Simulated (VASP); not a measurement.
# TiO2: single point with PBE-based screened hybrid with 40 % exact exchange

Crystal: TiO2.

```
CELL_PARAMETERS angstrom
4.60016 0.00000 0.00000
0.00000 4.60016 0.00000
0.00000 0.00000 2.95108
ATOMIC_POSITIONS crystal
Ti 0.00000 0.00000 0.00000
Ti 0.50000 0.50000 0.50000
O 0.30434 0.30434 0.00000
O 0.80434 0.19566 0.50000
O 0.19566 0.80434 0.50000
O 0.69566 0.69566 0.00000
```

* Program: VASP 6.6.1
* Task: single point
* Functional: PBE-based screened hybrid with 40 % exact exchange
* Potentials or basis: VASP PAW PBE potentials, release 64 (Ti_sv, O)
* Cutoff: 520 eV
* k mesh: 4 × 4 × 4
* Occupations: gaussian, width 0.05 eV
* Spin: no spin polarisation
* Dipole correction: no
* Grid for exact exchange (PRECFOCK): Fast
* Share of exact exchange: 0.4
* Further INCAR settings: ALGO = Normal; EDIFF = 1e-06; NBANDS = 33
* Screening parameter: 0.20787 1/Å

```
Pressure               : -6.7 GPa
Largest force          : 0.248 eV/Å
Band gap on the k mesh : 4.37 eV
```

Forces in eV/Å, atoms in the order of the input:
```
Ti   0.000  0.000  0.000
Ti   0.000  0.000  0.000
O    0.176  0.176  0.000
O    0.176 -0.176  0.000
O   -0.176  0.176  0.000
O   -0.176 -0.176  0.000
```

Stress tensor (GPa, compression positive):
```
-6.84  0.00  0.00
 0.00 -6.84  0.00
 0.00  0.00 -6.41
```

Levels at points of the mesh, in eV from the valence-band top:
```tsv
k point	band 22	band 23	band 24	band 25	band 26	band 27
(0.00, 0.00, 0.00)	-0.44	-0.44	0.00	4.37	4.66	5.03
(0.50, 0.00, 0.00)	-1.80	-0.85	-0.85	5.13	5.13	5.74
(0.50, 0.50, 0.00)	-1.50	-1.17	-1.17	4.37	4.37	5.16
(0.00, 0.00, 0.50)	-2.58	-1.69	-1.69	5.61	5.61	6.04
(0.50, 0.00, 0.50)	-2.30	-1.18	-1.18	4.42	4.42	6.09
(0.50, 0.50, 0.50)	-1.41	-0.79	-0.79	5.19	5.19	5.89
```

It took 47 min on 2 MPI ranks on Intel(R) Xeon(R) Platinum 8259CL CPU @ 2.50GHz (Skylake/Cascade Lake), with other jobs on the host, peak memory 0.3 GiB a rank.

Caveat: the k points lie up to 0.53 Å⁻¹ apart; the PAW data sets were made with another functional, which shifts forces and pressure a little. A k mesh can miss the band edges.
